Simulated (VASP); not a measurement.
**CoS: single point with LDA+U**

The system is CoS.

```
Co S
1.0
     3.10980    0.00000    0.00000
     0.00000    3.10980    0.00000
     0.00000    0.00000    3.10980
Co S
1 1
Cartesian
  0.0000 0.0000 0.0000
  1.5549 1.5549 1.5549
```

```
Program             : VASP 6.6.1
Task                : single point
Functional          : LDA
Potentials or basis : VASP PAW LDA potentials, release 64 (Co, S)
Cutoff              : 600 eV
k mesh              : 6 × 6 × 6
Occupations         : gaussian, width 0.05 eV
Spin                : collinear spin, ferromagnetic start
Starting moments    : [2.71, 0.19] μB
Fixed moment        : 2.7 μB
Hubbard terms       : Co d U = 5.0 eV, J = 0.5 eV
```

| Item | Value |
| --- | --- |
| Pressure | -9.6 GPa |
| Net moment | 2.70 μB per cell |
| Site moments | Co +2.48; S +0.15 μB |
| Valence electrons inside the program's atomic spheres | Co 7.73; S 3.67 |

Eigenvalues of the final occupation matrices:
```tsv
site	spin	trace	eigenvalues
site 1 d	1	4.83	0.95 0.95 0.97 0.97 0.97
site 1 d	2	2.38	0.17 0.17 0.17 0.94 0.94
```

Run time: 26 s on 1 thread of Intel Xeon 8481C, with other jobs on the host, peak memory 0.16 GiB.

Caveat: the cell stands under tension; the total moment is fixed, so each spin has its own Fermi level and the state may be an excited one; a cell with one magnetic atom can't hold antiferromagnetic order, which such compounds often take. The state reached can hang on the start; a lower one may exist.
